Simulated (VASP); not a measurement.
# Fe (P4/nmm) in VASP: a series of runs

Fe is run at these levels: PBE; tasks: single point.

All numbers are computed with VASP 6.6.1; they aren't measurements. Logs are shortened: lines on timing, memory, paths and dates and some standing lists are left out, and cuts for length are marked.

## Step 1: The cell of the first run

Symmetry: P4/nmm, No. 129, tetragonal system. Conventional cell: a = 2.866 Å, b = 2.866 Å, c = 2.866 Å, α = 90.00°, β = 90.00°, γ = 90.00°. Within 3.2 Å of Fe (site symmetry 4mm) lie 14 Fe at 2.44 to 2.87 Å.

## Step 2: Single point, PBE, non-collinear spin, typed start

Contents of INCAR:

```
  PREC = Accurate
  ENCUT = 600
  EDIFF = 1E-6
  ISMEAR = -1
  SIGMA = 0.27211386245988
  LREAL = False
  LASPH = True
  NELM = 200
  ALGO = Normal
  ISIF = 2
  LWAVE = False
  LCHARG = True
  LNONCOLLINEAR = True
  MAGMOM = 0 0 2 0.347 0 1.97
  LORBIT = 11
  LMAXMIX = 4
  GGA = PE
  LVHAR = True
  NBANDS = 28
  GGA_COMPAT = False
```

Contents of KPOINTS:

```
Automatic mesh
0
Gamma
  2 2 2
```

Contents of POSCAR:

```
Fe
1.0
    2.8660000000      0.0000000000      0.0000000000
    0.0000000000      2.8660000000      0.0000000000
    0.0000000000      0.0000000000      2.8660000000
Fe
2
Direct
   -0.0069783671      0.0000000000      0.0000000000
    0.5200000000      0.5000000000      0.5000000000
```

Potentials or basis: VASP PAW PBE potentials, release 64 (Fe).

On the command line:

```sh
$ cat potpaw_PBE.64/Fe/POTCAR > POTCAR
$ mpirun -np 1 vasp_ncl > vasp.out
```

OUTCAR:

```text
PREC = Accurate
   ENCUT = 600
   EDIFF = 1E-6
   ISMEAR = -1
   LREAL = False
   LASPH = True
   NELM = 200
   ISIF = 2
   LNONCOLLINEAR = True
   LORBIT = 11
   GGA = PE

 ion  position               nearest neighbor table
   1  0.993  0.000  0.000-   2 2.44   2 2.44   2 2.44   2 2.44   2 2.53   2 2.53   2 2.53   2 2.53

   2  0.520  0.500  0.500-   1 2.44   1 2.44   1 2.44   1 2.44   1 2.53   1 2.53   1 2.53   1 2.53

  LATTYP: Found a simple cubic cell.
 ALAT       =     2.8660000000

  Lattice vectors:

 A1 = (   2.8660000000,   0.0000000000,   0.0000000000)
 A2 = (   0.0000000000,   2.8660000000,   0.0000000000)
 A3 = (   0.0000000000,   0.0000000000,   2.8660000000)

Analysis of symmetry for initial positions (statically):
=====================================================================
 Subroutine PRICEL returns:
 Original cell was already a primitive cell.

 Routine SETGRP: Setting up the symmetry group for a
 simple cubic supercell.

 Subroutine GETGRP returns: Found 16 space group operations
 (whereof  8 operations were pure point group operations)
 out of a pool of 48 trial point group operations.

The static configuration has the point symmetry C_4v.
 The point group associated with its full space group is D_4h.

Analysis of symmetry for dynamics (positions and initial velocities):
=====================================================================
 Subroutine PRICEL returns:
 Original cell was already a primitive cell.

 Routine SETGRP: Setting up the symmetry group for a
 simple cubic supercell.

 Subroutine GETGRP returns: Found 16 space group operations
 (whereof  8 operations were pure point group operations)
 out of a pool of 48 trial point group operations.

The dynamic configuration has the point symmetry C_4v.
 The point group associated with its full space group is D_4h.

Analysis of structural, dynamic, and magnetic symmetry:
=====================================================================
 Subroutine PRICEL returns:
 Original cell was already a primitive cell.

 Routine SETGRP: Setting up the symmetry group for a
 simple cubic supercell.

 Subroutine GETGRP returns: Found  1 space group operations
 (whereof  1 operations were pure point group operations)
 out of a pool of 48 trial point group operations.

The overall configuration has the point symmetry C_1 .

 Subroutine INISYM returns: Found  1 space group operations
 (whereof  1 operations are pure point group operations),
 and found     1 'primitive' translations

----------------------------------------------------------------------------------------

                                     Primitive cell

  volume of cell :      23.5412

  direct lattice vectors                    reciprocal lattice vectors
     2.866000000  0.000000000  0.000000000     0.348918353  0.000000000  0.000000000
     0.000000000  2.866000000  0.000000000     0.000000000  0.348918353  0.000000000
     0.000000000  0.000000000  2.866000000     0.000000000  0.000000000  0.348918353

  length of vectors
     2.866000000  2.866000000  2.866000000     0.348918353  0.348918353  0.348918353

  position of ions in fractional coordinates (direct lattice)
     0.993021633  0.000000000  0.000000000
     0.520000000  0.500000000  0.500000000

  ion indices of the primitive-cell ions
   primitive index   ion index
                 1           1
                 2           2

----------------------------------------------------------------------------------------

 KPOINTS: Automatic mesh

Automatic generation of k-mesh.
 Grid dimensions read from file:
 generate k-points for:    2    2    2

 Generating k-lattice:

  Cartesian coordinates                     Fractional coordinates (reciprocal lattice)
     0.174459177  0.000000000  0.000000000     0.500000000  0.000000000  0.000000000
     0.000000000  0.174459177  0.000000000     0.000000000  0.500000000  0.000000000
     0.000000000  0.000000000  0.174459177     0.000000000  0.000000000  0.500000000

  Length of vectors
     0.174459177  0.174459177  0.174459177

  Shift w.r.t. Gamma in fractional coordinates (k-lattice)
     0.000000000  0.000000000  0.000000000

 Subroutine IBZKPT returns following result:
 ===========================================

 Found      8 irreducible k-points:

 Following reciprocal coordinates:
            Coordinates               Weight
  0.000000  0.000000  0.000000      1.000000
  0.500000  0.000000  0.000000      1.000000
  0.000000  0.500000  0.000000      1.000000
  0.000000  0.000000  0.500000      1.000000
  0.500000  0.500000  0.000000      1.000000
  0.000000  0.500000  0.500000      1.000000
  0.500000  0.000000  0.500000      1.000000
  0.500000  0.500000  0.500000      1.000000
   k-points           NKPTS =      8   k-points in BZ     NKDIM =      8   number of bands    NBANDS=     28
   number of dos      NEDOS =    301   number of ions     NIONS =      2
   total plane-waves  NPLWV =  13824
   dimension x,y,z NGX =    24 NGY =   24 NGZ =   24
   dimension x,y,z NGXF=    48 NGYF=   48 NGZF=   48
   ions per type =               2
   NGX,Y,Z   is equivalent  to a cutoff of  13.92, 13.92, 13.92 a.u.
   NGXF,Y,Z  is equivalent  to a cutoff of  27.84, 27.84, 27.84 a.u.
 SYSTEM =  unknown system
   PREC   = accura    normal or accurate (medium, high low for compatibility)
   ISTART =      0    job   : 0-new  1-cont  2-samecut
   ICHARG =      2    charge: 1-file 2-atom 10-const
   ISPIN  =      1    spin polarized calculation?
   LNONCOLLINEAR =      T non collinear calculations
   LSORBIT =      F    spin-orbit coupling
   LASPH  =      T    aspherical Exc in radial PAW
   ENCUT  =  600.0 eV  44.10 Ry    6.64 a.u.   5.72  5.72  5.72*2*pi/ulx,y,z
   NELM   =    200;   NELMIN=  2; NELMDL= -5     # of ELM steps
   EDIFF  = 0.1E-05   stopping-criterion for ELM
   LREAL  =      F    real-space projection
   EDIFFG = 0.1E-04   stopping-criterion for IOM
   NSW    =      0    number of steps for IOM
   IBRION =     -1    ionic relax: 0-MD 1-quasi-New 2-CG
   NFREE  =      0    steps in history (QN), initial steepest desc. (CG)
   ISIF   =      2    stress and relaxation
   ISYM   =      2    0-nonsym 1-usesym 2-fastsym
   POTIM  = 0.5000    time-step for ionic-motion
   TEBEG  =    0.0;   TEEND  =   0.0 temperature during run
   PSTRESS=    0.0 pullay stress
   NELECT =      16.0000    total number of electrons
   NUPDOWN=      -1.0000    fix difference up-down
   EMIN   =  10.00;   EMAX   =-10.00  energy-range for DOS
   EFERMI =   0.00;   METHOD = LEGACY
   ISMEAR =    -1;   SIGMA  =   0.27  broadening in eV -4-tet -1-fermi 0-gaus
   EFERMI_NEDOS =   21; number of points for ismear=-14 and -15
   IALGO  =     38    algorithm
   IMIX   =      4    mixing-type and parameters
     AMIX     =   0.40;   BMIX     =  1.00
     AMIX_MAG =   1.60;   BMIX_MAG =  1.00
  volume/ion in A,a.u.               =      11.77        79.43
  Fermi-wavevector in a.u.,A,eV,Ry     =   1.439368  2.720012 28.188298  2.071781
  Thomas-Fermi vector in A             =   2.558232
   LORBIT       =     11    0 simple, 1 ext, 2 COOP (PROOUT), +10 PAW based schemes
   GGA     = PE    functional components
   LHFCALC =     F    Hartree Fock is set to
   AEXX    =    0.0000 exact exchange contribution
   IVDW    =     0    specifies the selected vdW correction
   LEPSILON=     F    determine dielectric tensor
   LRPA    =     F    only Hartree local field effects (RPA)
  energy-cutoff  :      600.00
  volume of cell :       23.54
 maximum number of plane-waves:      1680
 NGX is ok and might be reduce to    24

 number of electron      15.9999994 magnetization       0.3862888     -0.0177030      4.4203982

 number of electron      15.9999994 magnetization       0.4082522      0.0046066      4.6781134

 Free energy of the ion-electron system (eV)
  ---------------------------------------------------
  ext. energy  EPLUGINS =         0.00000000
  ---------------------------------------------------
  free energy    TOTEN  =       -14.97393049 eV

  energy without entropy =      -13.96395063  energy(sigma->0) =      -14.46894056

 E-fermi :   5.8845     XC(G=0): -12.8984

 val. band max:        5.8331650012   @ k =   0.0000   0.0000   0.0000
 cond. band min:       5.9450535586   @ k =   0.5000   0.0000   0.0000
 fundamental gap:      0.1118885574
 Fermi energy:         5.8845035835

 k-point     1 :       0.0000    0.0000    0.0000
  band No.  band energies     occupation
      1      -2.9822      1.00000
      2      -2.3451      1.00000
      3       0.8758      1.00000
      4       0.8995      1.00000
      5       2.8420      0.99999
      6       2.8597      0.99999
[... 20 lines left out ...]
     27      15.6610      0.00000
     28      15.7289      0.00000
[... 187 lines left out ...]
 k-point     8 :       0.5000    0.5000    0.5000
  band No.  band energies     occupation
      1       2.4138      1.00000
      2       2.4138      1.00000
      3       2.4679      1.00000
      4       2.4679      1.00000
      5       2.4942      1.00000
      6       2.4942      1.00000
[... 20 lines left out ...]
     27      14.6448      0.00000
     28      14.6448      0.00000

------------------------ aborting loop because EDIFF is reached ----------------------------------------

  FORCE on cell =-STRESS in cart. coord.  units (eV):
  Direction    XX          YY          ZZ          XY          YZ          ZX
  --------------------------------------------------------------------------------------
  -------------------------------------------------------------------------------------
  Total        1.2695397      1.4731930      1.4728514      0.0000012     -0.0000004     -0.0000008
  in kB       86.4028953    100.2632235    100.2399780      0.0000844     -0.0000266     -0.0000564
  external PRESSURE =      95.6353656 kB  Pullay stress =       0.0000000 kB

 VOLUME and BASIS-vectors are now :
 -----------------------------------------------------------------------------
  energy-cutoff  :      600.00
  volume of cell :       23.54
      direct lattice vectors                 reciprocal lattice vectors
     2.866000000  0.000000000  0.000000000     0.348918353  0.000000000  0.000000000
     0.000000000  2.866000000  0.000000000     0.000000000  0.348918353  0.000000000
     0.000000000  0.000000000  2.866000000     0.000000000  0.000000000  0.348918353

 POSITION                                       TOTAL-FORCE (eV/Angst)
 -----------------------------------------------------------------------------------
      2.84600      0.00000      0.00000         0.156293     -0.000005     -0.000001
      1.49032      1.43300      1.43300        -0.156293      0.000005      0.000001
 -----------------------------------------------------------------------------------
    total drift:                               -0.000133     -0.000004      0.000003

  FREE ENERGIE OF THE ION-ELECTRON SYSTEM (eV)
  ---------------------------------------------------
  free  energy   TOTEN  =       -14.9739304933 eV

  energy  without entropy=      -13.9639506347  energy(sigma->0) =      -14.46894056

 total charge

# of ion       s       p       d       tot
------------------------------------------
    1        0.470   0.505   6.247   7.222
    2        0.470   0.505   6.247   7.222
--------------------------------------------------
tot          0.940   1.010  12.494  14.443

 magnetization (x)

# of ion       s       p       d       tot
------------------------------------------
    1        0.001   0.010   0.188   0.198
    2        0.001   0.010   0.184   0.195
--------------------------------------------------
tot          0.001   0.020   0.372   0.393

 magnetization (y)

# of ion       s       p       d       tot
------------------------------------------
    1        0.000   0.000   0.002   0.002
    2        0.000   0.000   0.002   0.002
--------------------------------------------------
tot          0.000   0.000   0.004   0.004

 magnetization (z)

# of ion       s       p       d       tot
------------------------------------------
    1        0.008   0.114   2.132   2.254
    2        0.008   0.114   2.132   2.254
--------------------------------------------------
tot          0.016   0.227   4.264   4.508
```

Wall time 68 s (1 thread of Intel Xeon 8481C, shared host); peak memory 0.2 GiB.

What came out:

| Quantity | Value |
| --- | --- |
| Free energy | -14.9739 eV |
| Pressure | 9.6 GPa |
| Largest force | 0.156 eV/Å |
| Band gap on the k mesh | zero (bands 16 and 17 overlap by 0.43 eV) |
| Net moment | 4.70 μB per cell |
| Valence electrons inside the program's atomic spheres | Fe 7.22 |

Forces on the atoms (eV/Å):
```
Fe   0.156  0.000  0.000
Fe  -0.156  0.000  0.000
```

Levels at points of the mesh, in eV from the Fermi level:
```tsv
k point	band 12	band 13	band 14	band 15	band 16	band 17	band 18	band 19	band 20	band 21
(0.00, 0.00, 0.00)	-0.63	-0.59	-0.59	-0.10	-0.10	-0.05	1.36	1.43	1.95	1.95
(0.50, 0.00, 0.00)	-1.17	-1.05	-0.59	-0.35	-0.24	-0.24	-0.22	-0.21	0.06	0.40
(0.00, 0.50, 0.00)	-1.23	-0.99	-0.99	-0.30	-0.30	-0.14	-0.14	-0.12	-0.12	0.71
(0.00, 0.00, 0.50)	-1.23	-0.99	-0.99	-0.30	-0.30	-0.14	-0.14	-0.12	-0.12	0.71
(0.50, 0.50, 0.00)	-1.11	-0.09	-0.09	0.19	0.19	0.45	0.45	1.29	1.29	1.64
(0.00, 0.50, 0.50)	-1.11	-0.13	-0.13	0.15	0.15	0.49	0.49	1.22	1.22	1.65
(0.50, 0.00, 0.50)	-1.11	-0.09	-0.09	0.19	0.19	0.45	0.45	1.29	1.29	1.64
(0.50, 0.50, 0.50)	-1.92	-1.08	-1.08	-1.08	-1.08	1.68	1.68	1.69	1.69	7.61
```

Moments on the atoms (μB; x, y, z):
```
Fe  0.20 0.00 2.25
Fe  0.20 0.00 2.25
```

Caveat: the k points lie up to 1.10 Å⁻¹ apart, too coarse for converged energies, forces and pressures; so wide a smearing shifts energies and pressures.

## Step 3: Single point, PBE, non-collinear spin, typed start

Contents of INCAR:

```
SYSTEM = Fe
ALGO = Normal
EDIFF = 1E-6
ENCUT = 600
GGA = PE
GGA_COMPAT = .False.
ISIF = 2
ISMEAR = -1
LASPH = .True.
LCHARG = .False.
LMAXMIX = 4
LNONCOLLINEAR = .True.
LORBIT = 11
LREAL = .False.
LWAVE = .False.
MAGMOM = 0 0 2 0.174 0 1.992
NBANDS = 28
NELM = 200
PREC = Accurate
SIGMA = 0.27211386245988
```

Contents of KPOINTS:

```
k-points
0
Gamma
  2 2 2
  0 0 0
```

POSCAR is that of step 2.

Potentials or basis: VASP PAW PBE potentials, release 64 (Fe).

On the command line:

```sh
$ cat potpaw_PBE.64/Fe/POTCAR > POTCAR
$ mpirun -np 1 vasp_ncl > vasp.out
```

Run time: 25 s. Hardware: 1 thread of Intel Xeon 8481C, shared host; peak memory 0.19 GiB.

The run converged. Its results:

```
Free energy                                           : -14.9739 eV
Pressure                                              : 9.5 GPa
Largest force                                         : 0.158 eV/Å
Band gap on the k mesh                                : zero (bands 16 and 17 overlap by 0.43 eV)
Net moment                                            : 4.69 μB per cell
Valence electrons inside the program's atomic spheres : Fe 7.22
```

Forces on the atoms (eV/Å):
```
Fe   0.158  0.000  0.000
Fe  -0.158  0.000  0.000
```

Stress tensor (GPa, compression positive):
```
8.58 0.00 0.00
0.00 9.96 0.00
0.00 0.00 9.96
```

Levels at points of the mesh, in eV from the Fermi level:
```
           k point  band 13  band 14  band 15  band 16  band 17  band 18  band 19  band 20
(0.00, 0.00, 0.00)    -0.60    -0.60    -0.10    -0.10    -0.05     1.36     1.42     1.95
(0.50, 0.00, 0.00)    -1.05    -0.60    -0.35    -0.24    -0.24    -0.22    -0.22     0.06
(0.00, 0.50, 0.00)    -0.99    -0.99    -0.30    -0.30    -0.14    -0.14    -0.12    -0.12
(0.00, 0.00, 0.50)    -0.99    -0.99    -0.30    -0.30    -0.14    -0.14    -0.12    -0.12
(0.50, 0.50, 0.00)    -0.09    -0.09     0.19     0.19     0.45     0.45     1.29     1.29
(0.00, 0.50, 0.50)    -0.12    -0.12     0.15     0.15     0.49     0.49     1.22     1.22
(0.50, 0.00, 0.50)    -0.09    -0.09     0.19     0.19     0.45     0.45     1.29     1.29
(0.50, 0.50, 0.50)    -1.08    -1.08    -1.08    -1.08     1.68     1.68     1.69     1.69
```

Moments on the atoms (μB; x, y, z):
```
Fe  -0.01  0.00  2.26
Fe   0.21  0.00  2.25
```

Caveat: the k points lie up to 1.10 Å⁻¹ apart, too coarse for converged energies, forces and pressures; so wide a smearing shifts energies and pressures.

The gap in the log of VASP goes by the Fermi energy; the results here count the filled bands.